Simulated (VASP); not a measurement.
Crystal: Pt.

```
Pt
1.0
     2.76067    0.00000    0.00000
    -1.38033    2.39081    0.00000
     0.00000    0.00000    4.79213
Pt
2
Direct
  0.66667 0.33333 0.75000
  0.33333 0.66667 0.25000
```

This isn't the form of Pt at room conditions, which is fcc.

* Program: VASP 6.6.1
* Task: relaxation of cell and atoms
* Functional: LDA
* Potentials or basis: VASP PAW LDA potentials, release 64 (Pt)
* Cutoff: 500 eV
* k mesh: 12 × 12 × 6
* Occupations: fermi-dirac, width 0.1 eV
* Spin: no spin polarisation

At the start: pressure -14.8 GPa; volume 15.81 Å³/atom.

Question: Where does the relaxation end?

Answer: Over 10 steps the energy falls by 44.9 meV/atom and the volume is 14.91 Å³/atom (-5.7 %); space group P6_3/mmc (No. 194, to 0.1 Å) before and after.

Step by step:
```tsv
step	energy change (eV)	largest force (eV/Å)	pressure (GPa)	volume (Å³)
1	0.0000	0.0000	-14.85	31.63
2	0.7868	0.0000	74.45	25.38
3	-0.0878	0.0000	-1.06	29.95
4	-0.0881	0.0000	-0.26	29.87
5	-0.0881	0.0000	0.09	29.84
6	-0.0897	0.0000	0.13	29.81
7	-0.0897	0.0000	0.14	29.81
8	-0.0897	0.0000	0.14	29.81
9	-0.0897	0.0000	-0.36	29.86
10	-0.0897	0.0000	0.00	29.82
```

Final structure:
```xyz
2
Lattice="2.7176 0.0000 0.0000 -1.3588 2.3535 0.0000 0.0000 0.0000 4.6623" Properties=species:S:1:pos:R:3 pbc="T T T"
Pt    1.3588    0.7845    3.4968
Pt    0.0000    1.5690    1.1656
```

Cost: the LDA cell relaxation behind this (2 atoms in its input) took 1.9 min of wall time on one MPI rank of Intel Xeon 8481C. Launch command: `mpirun -np 1 vasp_std > vasp.out`. The host was shared with other jobs.
